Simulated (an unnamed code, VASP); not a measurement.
Two plane-wave programs on Zn

Contents of POSCAR:

```
Zn
1.0
    2.5104054458      0.0000000000      0.0000000000
    0.0000000000      2.5104054458      0.0000000000
    0.0000000000      0.0000000000      2.5104054458
Zn
1
Direct
    0.0000000000      0.0000000000      0.0000000000
```

The input INCAR.step1:

```
  PREC = Accurate
  ENCUT = 550
  ISMEAR = -1
  SIGMA = 0.1
  LREAL = F
  LASPH = T
  NELM = 120
  NBANDS = 12
  GGA = PE
  ALGO = Normal
  EDIFF = 1E-5
  LWAVE = T
  LCHARG = F
  GGA_COMPAT = F
```

Contents of INCAR.step2:

```
  PREC = Accurate
  ENCUT = 550
  EDIFF = 1E-6
  ISMEAR = -1
  SIGMA = 0.1
  LREAL = F
  LASPH = T
  NELM = 120
  ALGO = Normal
  ISIF = 2
  LWAVE = F
  LCHARG = F
  METAGGA = R2SCAN
  LMIXTAU = T
  NBANDS = 12
  ISTART = 1
  GGA_COMPAT = F
```

Contents of KPOINTS:

```
Automatic mesh
0
Gamma
  14 14 14
```

Input for the unnamed code:

```yaml
crystal:
  lattice:
    - [2.5104054458, 0.0, 0.0]
    - [0.0, 2.5104054458, 0.0]
    - [0.0, 0.0, 2.5104054458]
  atoms:
    - { symbol: Zn, position: [0.0, 0.0, 0.0] }
hamiltonian:
  xc: r2scan
  pseudopotentials:
    kind: paw
    paw:
      Zn: "pseudopotentials/Zn.paw"
basis:
  ecutwfc: 500
  fft_grid_basis: typed
kpoints:
  mp_grid: { grid: [14, 14, 14], shift: [0, 0, 0] }
magnetization:
  spin_polarized: false
scf:
  occupations: { method: fermi_dirac, width: 0.1 }
  lower_state_search: "off"
output:
  stress: true
```

Alike in both runs: task single point; functional r2SCAN; k mesh 14 × 14 × 14; occupations fermi-dirac, width 0.1 eV; no spin polarisation.

|  | VASP | unnamed code |
| --- | --- | --- |
| version | VASP 6.6.1 | unnamed code |
| potentials or method | VASP PAW PBE potentials, release 64 (Zn) | plane waves (500 eV) with PAW, scalar-relativistic |
| plane-wave cutoff (eV) | 550 | 500 |
| valence electrons in the cell | 12 | 12 |

VASP gave:

| Quantity | Value |
| --- | --- |
| pressure (GPa) | 6.8 |

Estimate the unnamed code's values.

pressure (GPa): 6.3.

VASP's potentials were made for PBE, not for r2SCAN.

Run times:

- unnamed code: 5.3 s of wall time on 1 thread of an Intel Xeon Platinum 8259CL (Skylake/Cascade Lake), started by `dft run input.yaml --threads 1 --pin off --max-ram 3584MiB --backend cpu --events-out ev --progress --plain --runs-dir out`.

Each run was timed once on a shared host, so it is rough. A time includes anything else that the run computed. The unnamed code was a development build. These times show the scale of the cost.
